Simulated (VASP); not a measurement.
Runs of VASP 6.6.1 on InAs. The structure is that of space group F-43m (No. 216), or close to it. The cells are those of the table. 

| level | potentials or basis | cell | cutoff (eV) | gap on the mesh (eV) | pressure (GPa) |
| --- | --- | --- | --- | --- | --- |
| LDA | VASP PAW LDA potentials, release 64 (In_d, As) | a = 4.277 Å, angles 60.0°, 2 atoms | 500 | none | (b) |
| r2SCAN | VASP PAW PBE potentials, release 64 (In_d, As) | a = 4.277 Å, angles 60.0°, 2 atoms | 550 | 0.25 | 1.9 |
| PBEsol | VASP PAW PBE potentials, release 64 (In_d, As) | a = 4.277 Å, angles 60.0°, 2 atoms | 500 | none | 1.2 |
| LDA | VASP PAW LDA potentials, release 64 (In_d, As) | a = 4.219 Å, angles 60.0°, 2 atoms | 500 | none | (a) |

Alike in all rows: task single point; no spin polarisation; k mesh 10 × 10 × 10; smearing fermi-dirac 0.08 eV.

Task: Fill in the values left out.

Result: (a) 2.1; (b) -0.5.

Caveats: semilocal functionals underestimate gaps, and a narrow one can read as zero; spin-orbit coupling is left out, which moves the levels of the heavy elements; the PAW data sets were made with another functional, which shifts forces and pressure a little (at least some runs).

A k mesh can miss the band edges, and the runs leave out spin-orbit coupling on As, In.

A gap of «none» marks levels without a gap at the run's occupations.

Wall times with 2 atoms in the input: LDA single point (2 runs), 14 to 15 s each; PBEsol single point, 15 s; r2SCAN single point, 1.9 min. They ran on one MPI rank of Intel Xeon Platinum 8488C (Sapphire Rapids). Launch command: `mpirun -np 1 vasp_std > vasp.out`. Each time covers all that its run computed. The hosts were shared with other jobs.
